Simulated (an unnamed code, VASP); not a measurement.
## Two plane-wave programs on MgSe

The input INCAR:

```
PREC = Accurate
ENCUT = 520
EDIFF = 1E-8
ISMEAR = -1
SIGMA = 0.02
LREAL = F
LASPH = T
NELM = 120
ALGO = Normal
ISIF = 2
LWAVE = F
LCHARG = F
GGA = PE
LEFG = T
NBANDS = 11
GGA_COMPAT = F
```

Contents of KPOINTS:

```
Automatic mesh
0
Gamma
  8 8 8
```

File POSCAR:

```
MgSe
1.0
    0.0000000000      2.7461741268      2.6846175000
    2.7461741268      0.0000000000      2.6846175000
    2.7461741268      2.7461741268      0.0000000000
Mg Se
1 1
Direct
    0.0000000000      0.0000000000      0.0000000000
    0.5000000000      0.5000000000      0.5000000000
```

Input for the unnamed code:

```yaml
crystal:
  lattice:
    - [0.0, 2.7461741268, 2.6846175]
    - [2.7461741268, 0.0, 2.6846175]
    - [2.7461741268, 2.7461741268, 0.0]
  atoms:
    - { symbol: Mg, position: [0.0, 0.0, 0.0] }
    - { symbol: Se, position: [0.5, 0.5, 0.5] }
kpoints:
  mp_grid: { grid: [8, 8, 8] }
scf:
  occupations: { method: fermi_dirac, width: 0.02 }
hamiltonian:
  xc: pbe
  pseudopotentials: { kind: paw }
output:
  forces: true
  stress: true
  eigenvalues: true
  efg: { contact_densities: true }
```

Change from the starting cell: z stretched by -1.5 % at fixed volume, PAW files.

Alike in both runs: task electric field gradients; functional PBE; k mesh 8 × 8 × 8; occupations fermi-dirac, width 0.02 eV; no spin polarisation.

|  | VASP | unnamed code |
| --- | --- | --- |
| version | VASP 6.6.1 | unnamed code |
| potentials or method | VASP PAW PBE potentials, release 64 (Mg, Se) | PAW with the unnamed code's default frozen-core files, scalar-relativistic |
| plane-wave cutoff (eV) | 520 | 420 |
| valence electrons in the cell | 8 | 26 |

The unnamed code gave:

| Item | Value |
| --- | --- |
| gap on the k mesh at the Fermi level (eV) | 1.72 |
| pressure (GPa) | 2.1 |
| traceless stress, the component that is largest in VASP (GPa) | 1.48 |
| size of Vzz on the site where it differs most (V/Å²) | 2.0 |

Which values does VASP return?

gap on the k mesh at the Fermi level (eV): 1.70; pressure (GPa): 2.0; traceless stress, the component that is largest in VASP (GPa): 1.48; size of Vzz on the site where it differs most (V/Å²): 2.7.

VASP's potentials hold 8 valence electrons a cell and the unnamed code's 26, so a difference there can come from the potentials and not from the codes.
